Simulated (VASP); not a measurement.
# Gd (Fm-3m) in VASP: a series of runs

Runs on Gd. Level: PBEsol. Tasks: single point.

Everything below comes from runs of VASP 6.6.1. Logs are shortened: lines on timing, memory, paths and dates and some standing lists are left out, and cuts for length are marked.

## 1. The cell of the first run

The structure is cubic, space group Fm-3m (No. 225). The conventional cell has a = 5.240 Å, b = 5.240 Å, c = 5.240 Å, α = 90.00°, β = 90.00°, γ = 90.00°. Gd (site symmetry m-3m) has 12 Gd at 3.71 Å within 4.9 Å.

This isn't the form of Gd at room conditions, which is hcp.

## 2. Single point, PBEsol, collinear spin, ferromagnetic start

The input, INCAR:

```
PREC     = Accurate       # precision mode
ENCUT    = 520            # plane-wave cutoff, eV
EDIFF    = 1E-6           # SCF threshold, eV
ISMEAR   = -1             # smearing method
SIGMA    = 0.1            # smearing width, eV
LREAL    = False          # projectors in reciprocal space
LASPH    = True           # aspherical terms in the spheres
NELM     = 150            # most SCF steps
ALGO     = Normal         # electronic algorithm
ISIF     = 2              # what is computed and relaxed
LWAVE    = False          # write WAVECAR
LCHARG   = False          # write CHGCAR
ISPIN    = 2              # spin polarisation
MAGMOM   = 4.9            # initial moments
LORBIT   = 11             # projections on sites
LMAXMIX  = 6              # l up to which the mixer works
GGA      = PS             # functional
NBANDS   = 19             # bands
```

The input, KPOINTS:

```
regular mesh
0
Gamma
  10 10 10
```

The input, POSCAR:

```
Gd
1.0
    0.0000000000      2.6198468364      2.6198468364
    2.6198468364      0.0000000000      2.6198468364
    2.6198468364      2.6198468364      0.0000000000
Gd
1
Direct
    0.0000000000      0.0000000000      0.0000000000
```

Potentials or basis: VASP PAW PBE potentials, release 64 (Gd).

Started as:

```bash
$ cat potpaw_PBE.64/Gd/POTCAR > POTCAR
$ mpirun -np 1 vasp_std > vasp.out
```

OUTCAR:

```text
PREC = Accurate
   ENCUT = 520
   EDIFF = 1E-6
   ISMEAR = -1
   LREAL = False
   LASPH = True
   NELM = 150
   ISIF = 2
   ISPIN = 2
   LORBIT = 11
   GGA = PS

 ion  position               nearest neighbor table
   1  0.000  0.000  0.000-

  LATTYP: Found a face centered cubic cell.
 ALAT       =     5.2396936728

  Lattice vectors:

 A1 = (   0.0000000000,   2.6198468364,   2.6198468364)
 A2 = (   2.6198468364,   0.0000000000,   2.6198468364)
 A3 = (   2.6198468364,   2.6198468364,   0.0000000000)

Analysis of symmetry for initial positions (statically):
=====================================================================
 Subroutine PRICEL returns:
 Original cell was already a primitive cell.

 Routine SETGRP: Setting up the symmetry group for a
 face centered cubic supercell.

 Subroutine GETGRP returns: Found 48 space group operations
 (whereof 48 operations were pure point group operations)
 out of a pool of 48 trial point group operations.

The static configuration has the point symmetry O_h .

Analysis of symmetry for dynamics (positions and initial velocities):
=====================================================================
 Subroutine PRICEL returns:
 Original cell was already a primitive cell.

 Routine SETGRP: Setting up the symmetry group for a
 face centered cubic supercell.

 Subroutine GETGRP returns: Found 48 space group operations
 (whereof 48 operations were pure point group operations)
 out of a pool of 48 trial point group operations.

The dynamic configuration has the point symmetry O_h .

Analysis of structural, dynamic, and magnetic symmetry:
=====================================================================
 Subroutine PRICEL returns:
 Original cell was already a primitive cell.

 Routine SETGRP: Setting up the symmetry group for a
 face centered cubic supercell.

 Subroutine GETGRP returns: Found 48 space group operations
 (whereof 48 operations were pure point group operations)
 out of a pool of 48 trial point group operations.

The overall configuration has the point symmetry O_h .

 Subroutine INISYM returns: Found 48 space group operations
 (whereof 48 operations are pure point group operations),
 and found     1 'primitive' translations

----------------------------------------------------------------------------------------

                                     Primitive cell

  volume of cell :      35.9631

  direct lattice vectors                    reciprocal lattice vectors
     0.000000000  2.619846836  2.619846836    -0.190850852  0.190850852  0.190850852
     2.619846836  0.000000000  2.619846836     0.190850852 -0.190850852  0.190850852
     2.619846836  2.619846836  0.000000000     0.190850852  0.190850852 -0.190850852

  length of vectors
     3.705022927  3.705022927  3.705022927     0.330563372  0.330563372  0.330563372

  position of ions in fractional coordinates (direct lattice)
     0.000000000  0.000000000  0.000000000

  ion indices of the primitive-cell ions
   primitive index   ion index
                 1           1

----------------------------------------------------------------------------------------

 KPOINTS: regular mesh

Automatic generation of k-mesh.
 Grid dimensions read from file:
 generate k-points for:   10   10   10

 Generating k-lattice:

  Cartesian coordinates                     Fractional coordinates (reciprocal lattice)
    -0.019085085  0.019085085  0.019085085     0.100000000  0.000000000  0.000000000
     0.019085085 -0.019085085  0.019085085     0.000000000  0.100000000  0.000000000
     0.019085085  0.019085085 -0.019085085     0.000000000  0.000000000  0.100000000

  Length of vectors
     0.033056337  0.033056337  0.033056337

  Shift w.r.t. Gamma in fractional coordinates (k-lattice)
     0.000000000  0.000000000  0.000000000

 Subroutine IBZKPT returns following result:
 ===========================================

 Found     47 irreducible k-points:

 Following reciprocal coordinates:
            Coordinates               Weight
  0.000000  0.000000  0.000000      1.000000
  0.100000  0.000000  0.000000      8.000000
  0.200000  0.000000  0.000000      8.000000
  0.300000  0.000000  0.000000      8.000000
  0.400000  0.000000  0.000000      8.000000
  0.500000  0.000000  0.000000      4.000000
[... 16 lines left out ...]
  0.300000  0.300000  0.000000      6.000000
  0.400000  0.300000  0.000000     24.000000
 [... further k-points ...]
   k-points           NKPTS =     47   k-points in BZ     NKDIM =     47   number of bands    NBANDS=     19
   number of dos      NEDOS =    301   number of ions     NIONS =      1
   total plane-waves  NPLWV =  21952
   dimension x,y,z NGX =    28 NGY =   28 NGZ =   28
   dimension x,y,z NGXF=    56 NGYF=   56 NGZF=   56
   ions per type =               1
   NGX,Y,Z   is equivalent  to a cutoff of  12.56, 12.56, 12.56 a.u.
   NGXF,Y,Z  is equivalent  to a cutoff of  25.13, 25.13, 25.13 a.u.
 SYSTEM =  unknown system
   PREC   = accura    normal or accurate (medium, high low for compatibility)
   ISTART =      0    job   : 0-new  1-cont  2-samecut
   ICHARG =      2    charge: 1-file 2-atom 10-const
   ISPIN  =      2    spin polarized calculation?
   LNONCOLLINEAR =      F non collinear calculations
   LSORBIT =      F    spin-orbit coupling
   LASPH  =      T    aspherical Exc in radial PAW
   ENCUT  =  520.0 eV  38.22 Ry    6.18 a.u.   6.89  6.89  6.89*2*pi/ulx,y,z
   NELM   =    150;   NELMIN=  2; NELMDL= -5     # of ELM steps
   EDIFF  = 0.1E-05   stopping-criterion for ELM
   LREAL  =      F    real-space projection
   EDIFFG = 0.1E-04   stopping-criterion for IOM
   NSW    =      0    number of steps for IOM
   IBRION =     -1    ionic relax: 0-MD 1-quasi-New 2-CG
   NFREE  =      0    steps in history (QN), initial steepest desc. (CG)
   ISIF   =      2    stress and relaxation
   ISYM   =      2    0-nonsym 1-usesym 2-fastsym
   POTIM  = 0.5000    time-step for ionic-motion
   TEBEG  =    0.0;   TEEND  =   0.0 temperature during run
   PSTRESS=    0.0 pullay stress
   NELECT =      18.0000    total number of electrons
   NUPDOWN=      -1.0000    fix difference up-down
   EMIN   =  10.00;   EMAX   =-10.00  energy-range for DOS
   EFERMI =   0.00;   METHOD = LEGACY
   ISMEAR =    -1;   SIGMA  =   0.10  broadening in eV -4-tet -1-fermi 0-gaus
   EFERMI_NEDOS =   21; number of points for ismear=-14 and -15
   IALGO  =     38    algorithm
   IMIX   =      4    mixing-type and parameters
     AMIX     =   0.40;   BMIX     =  1.00
     AMIX_MAG =   1.60;   BMIX_MAG =  1.00
  volume/ion in A,a.u.               =      35.96       242.69
  Fermi-wavevector in a.u.,A,eV,Ry     =   1.299810  2.456284 22.987114  1.689505
  Thomas-Fermi vector in A             =   2.431049
   LORBIT       =     11    0 simple, 1 ext, 2 COOP (PROOUT), +10 PAW based schemes
   GGA     = PS    functional components
   LHFCALC =     F    Hartree Fock is set to
   AEXX    =    0.0000 exact exchange contribution
   IVDW    =     0    specifies the selected vdW correction
   LEPSILON=     F    determine dielectric tensor
   LRPA    =     F    only Hartree local field effects (RPA)
 spin polarized calculation
  energy-cutoff  :      520.00
  volume of cell :       35.96
 maximum number of plane-waves:       982
   NGX = 13   NGY = 13   NGZ = 13

 number of electron      18.0000008 magnetization       7.5124534

 Free energy of the ion-electron system (eV)
  ---------------------------------------------------
  ext. energy  EPLUGINS =         0.00000000
  ---------------------------------------------------
  free energy    TOTEN  =       -11.96829358 eV

  energy without entropy =      -11.87289933  energy(sigma->0) =      -11.92059646

 E-fermi :   2.4973     XC(G=0):  -9.7385

 val. band max:        2.4887731319   @ k =  -0.4000   0.4000   0.0000
 cond. band min:       2.5273412389   @ k =  -0.3000   0.4000   0.2000
 fundamental gap:      0.0385681070
 Fermi energy:         2.4973185108

 spin component 1

 k-point     1 :       0.0000    0.0000    0.0000
  band No.  band energies     occupation
      1     -42.7876      1.00000
      2     -19.9144      1.00000
      3     -19.9144      1.00000
      4     -19.9144      1.00000
      5      -2.4727      1.00000
      6      -2.2574      1.00000
[... 11 lines left out ...]
     18      11.1811      0.00000
     19      14.3174      0.00000

 k-point     2 :       0.1000    0.0000    0.0000
  band No.  band energies     occupation
      1     -42.7835      1.00000
      2     -19.9684      1.00000
      3     -19.9214      1.00000
      4     -19.9214      1.00000
      5      -2.2511      1.00000
      6      -2.2320      1.00000
[... 11 lines left out ...]
     18      11.6970      0.00000
     19      13.2756      0.00000

 k-point     3 :       0.2000    0.0000    0.0000
  band No.  band energies     occupation
      1     -42.7727      1.00000
      2     -20.1069      1.00000
      3     -19.9397      1.00000
      4     -19.9397      1.00000
      5      -2.2372      1.00000
      6      -2.2056      1.00000
[... 11 lines left out ...]
     18      11.7341      0.00000
     19      13.1600      0.00000

 k-point     4 :       0.3000    0.0000    0.0000
  band No.  band energies     occupation
      1     -42.7593      1.00000
      2     -20.2726      1.00000
      3     -19.9621      1.00000
      4     -19.9621      1.00000
      5      -2.2356      1.00000
      6      -2.1920      1.00000
[... 407 lines left out ...]
     18      11.6553      0.00000
     19      13.7526      0.00000

 k-point    23 :       0.3000    0.3000    0.0000
  band No.  band energies     occupation
      1     -42.7500      1.00000
      2     -20.2558      1.00000
      3     -20.0425      1.00000
      4     -20.0425      1.00000
      5      -2.1908      1.00000
      6      -2.1858      1.00000
[... 11 lines left out ...]
     18      13.2669      0.00000
     19      13.2669      0.00000

 k-point    24 :       0.4000    0.3000    0.0000
  band No.  band energies     occupation
      1     -42.7414      1.00000
      2     -20.3256      1.00000
      3     -20.0814      1.00000
      4     -20.0642      1.00000
      5      -2.2016      1.00000
      6      -2.1914      1.00000
[... 11 lines left out ...]
     18      11.2230      0.00000
     19      12.4357      0.00000

 [... further k-points ...]

 spin component 2

 k-point     1 :       0.0000    0.0000    0.0000
  band No.  band energies     occupation
      1     -39.6112      1.00000
      2     -17.5397      1.00000
      3     -17.5397      1.00000
      4     -17.5397      1.00000
      5      -1.6738      1.00000
      6       2.8154      0.03989
[... 11 lines left out ...]
     18      12.2408      0.00000
     19      15.0733      0.00000

 k-point     2 :       0.1000    0.0000    0.0000
  band No.  band energies     occupation
      1     -39.6059      1.00000
      2     -17.6072      1.00000
      3     -17.5482      1.00000
      4     -17.5481      1.00000
      5      -1.4177      1.00000
      6       2.8033      0.04480
[... 11 lines left out ...]
     18      12.7495      0.00000
     19      14.0102      0.00000

 k-point     3 :       0.2000    0.0000    0.0000
  band No.  band energies     occupation
      1     -39.5922      1.00000
      2     -17.7793      1.00000
      3     -17.5701      1.00000
      4     -17.5701      1.00000
      5      -0.7241      1.00000
      6       2.7795      0.05617
[... 11 lines left out ...]
     18      12.5208      0.00000
     19      14.2724      0.00000

 k-point     4 :       0.3000    0.0000    0.0000
  band No.  band energies     occupation
      1     -39.5751      1.00000
      2     -17.9833      1.00000
      3     -17.5969      1.00000
      4     -17.5969      1.00000
      5       0.1598      1.00000
      6       2.8023      0.04522
[... 407 lines left out ...]
     18      12.7128      0.00000
     19      14.7132      0.00000

 k-point    23 :       0.3000    0.3000    0.0000
  band No.  band energies     occupation
      1     -39.5632      1.00000
      2     -17.9610      1.00000
      3     -17.6960      1.00000
      4     -17.6960      1.00000
      5       0.6782      1.00000
      6       2.5297      0.41976
[... 11 lines left out ...]
     18      14.3883      0.00000
     19      14.3884      0.00000

 k-point    24 :       0.4000    0.3000    0.0000
  band No.  band energies     occupation
      1     -39.5522      1.00000
      2     -18.0456      1.00000
      3     -17.7438      1.00000
      4     -17.7223      1.00000
      5       1.1589      1.00000
      6       2.4558      0.60231
[... 11 lines left out ...]
     18      12.4032      0.00000
     19      13.5694      0.00000

 [... further k-points ...]

------------------------ aborting loop because EDIFF is reached ----------------------------------------

  FORCE on cell =-STRESS in cart. coord.  units (eV):
  Direction    XX          YY          ZZ          XY          YZ          ZX
  --------------------------------------------------------------------------------------
  -------------------------------------------------------------------------------------
  Total       -0.8832497     -0.8832497     -0.8832497     -0.0000000      0.0000000      0.0000000
  in kB      -39.3492446    -39.3492446    -39.3492446     -0.0000000      0.0000000      0.0000000
  external PRESSURE =     -39.3492446 kB  Pullay stress =       0.0000000 kB

 VOLUME and BASIS-vectors are now :
 -----------------------------------------------------------------------------
  energy-cutoff  :      520.00
  volume of cell :       35.96
      direct lattice vectors                 reciprocal lattice vectors
     0.000000000  2.619846836  2.619846836    -0.190850852  0.190850852  0.190850852
     2.619846836  0.000000000  2.619846836     0.190850852 -0.190850852  0.190850852
     2.619846836  2.619846836  0.000000000     0.190850852  0.190850852 -0.190850852

 POSITION                                       TOTAL-FORCE (eV/Angst)
 -----------------------------------------------------------------------------------
      0.00000      0.00000      0.00000         0.000000      0.000000      0.000000
 -----------------------------------------------------------------------------------
    total drift:                               -0.000000     -0.000000     -0.000000

  FREE ENERGIE OF THE ION-ELECTRON SYSTEM (eV)
  ---------------------------------------------------
  free  energy   TOTEN  =       -11.9682935817 eV

  energy  without entropy=      -11.8728993339  energy(sigma->0) =      -11.92059646

 total charge

# of ion       s       p       d       f       tot
--------------------------------------------------
    1        2.068   5.548   0.524   7.023  15.163

 magnetization (x)

# of ion       s       p       d       f       tot
--------------------------------------------------
    1        0.002  -0.049   0.194   6.773   6.920
```

Run time: 83 s. Hardware: 1 thread of Intel Xeon 8481C, shared host; peak memory 0.21 GiB.

What came out:

| Property | Result |
| --- | --- |
| Free energy | -11.9683 eV |
| Pressure | -3.9 GPa |
| Net moment | 7.51 μB per cell |
| Site moments | Gd +6.92 μB |
| Valence electrons inside the program's atomic spheres | Gd 15.16 |

Levels at points of the mesh, in eV from the Fermi level:
Spin up:
```
           k point  band 11  band 12  band 13  band 14  band 15  band 16
(0.00, 0.00, 0.00)    -4.62    -4.62     1.27     1.27     1.27     3.33
(0.50, 0.00, 0.00)    -4.61    -2.39     0.59     1.14     1.14     4.84
(0.50, 0.50, 0.00)    -4.63    -2.05    -1.30     1.96     4.87     5.27
```
Spin down:
```csv
k point,band 3,band 4,band 5,band 6,band 7,band 8
"(0.00, 0.00, 0.00)",-20.04,-20.04,-4.17,0.32,0.47,0.47
"(0.50, 0.00, 0.00)",-20.12,-20.12,-1.50,0.33,0.49,0.49
"(0.50, 0.50, 0.00)",-20.27,-20.27,-1.33,-0.36,0.50,0.51
```

Caveat: the cell stands under tension; the PAW data sets were made with another functional, which shifts forces and pressure a little; spin-orbit coupling is left out, which moves the levels of the heavy elements; semilocal functionals describe open f shells poorly, which spoils levels, moments and volumes. The state reached can hang on the start; a lower one may exist.

## 3. Single point, PBEsol, collinear spin, ferromagnetic start

This run uses another cell than the first one, of 37.35 Å³/atom.

The input, INCAR:

```
SYSTEM = Gd
PREC     = Accurate       ! precision mode
ENCUT    = 520            ! plane-wave cutoff, eV
EDIFF    = 1E-7           ! SCF threshold, eV
ISMEAR   = -1             ! smearing method
SIGMA    = 0.1            ! smearing width, eV
LREAL    = .False.        ! projectors in reciprocal space
LASPH    = .True.         ! aspherical terms in the spheres
NELM     = 150            ! most SCF steps
ALGO     = Normal         ! electronic algorithm
ISIF     = 2              ! what is computed and relaxed
LWAVE    = .False.        ! write WAVECAR
LCHARG   = .True.         ! write CHGCAR
ISPIN    = 2              ! spin polarisation
MAGMOM   = 4.9            ! initial moments
LORBIT   = 11             ! projections on sites
LMAXMIX  = 6              ! l up to which the mixer works
GGA      = PS             ! functional
LELF     = .True.         ! ELF
LVHAR    = .True.       
NBANDS   = 19             ! bands
```

The input, KPOINTS:

```
regular mesh
0
Gamma
  10 10 10
  0 0 0
```

The input, POSCAR:

```
Gd
1.0
    0.0000000000      2.6530129755      2.6530129755
    2.6530129755      0.0000000000      2.6530129755
    2.6530129755      2.6530129755      0.0000000000
Gd
1
Direct
    0.0000000000      0.0000000000      0.0000000000
```

Potentials or basis: VASP PAW PBE potentials, release 64 (Gd).

Started as:

```bash
$ cat potpaw_PBE.64/Gd/POTCAR > POTCAR
$ mpirun -np 1 vasp_std > vasp.out
```

It took 2 min on 1 thread of Intel Xeon 8481C, shared host; peak memory 0.21 GiB.

Results (log left out):

```yaml
Free_energy: -11.9334 eV
Pressure: -4.4 GPa
Net_moment: 7.57 μB per cell
Site_moments: Gd +6.93 μB
Valence_electrons_inside_the_program's_atomic_spheres: Gd 15.15
```

Levels at points of the mesh, in eV from the Fermi level:
Spin up:
| k point | band 10 | band 11 | band 12 | band 13 | band 14 | band 15 | band 16 | band 17 |
| --- | --- | --- | --- | --- | --- | --- | --- | --- |
| (0.00, 0.00, 0.00) | -4.65 | -4.65 | -4.65 | 1.23 | 1.23 | 1.23 | 3.20 | 3.20 |
| (0.50, 0.00, 0.00) | -4.66 | -4.65 | -2.36 | 0.47 | 1.11 | 1.11 | 4.64 | 4.64 |
| (0.50, 0.50, 0.00) | -4.67 | -4.67 | -1.97 | -1.25 | 1.78 | 4.68 | 5.05 | 5.05 |
Spin down:
```tsv
k point	band 3	band 4	band 5	band 6	band 7	band 8
(0.00, 0.00, 0.00)	-20.12	-20.12	-4.09	0.31	0.44	0.44
(0.50, 0.00, 0.00)	-20.19	-20.19	-1.43	0.32	0.46	0.46
(0.50, 0.50, 0.00)	-20.33	-20.33	-1.24	-0.26	0.47	0.48
```

Caveat: the cell stands under tension; the PAW data sets were made with another functional, which shifts forces and pressure a little; spin-orbit coupling is left out, which moves the levels of the heavy elements; semilocal functionals describe open f shells poorly, which spoils levels, moments and volumes.

(Continued in part 2 of 2.)
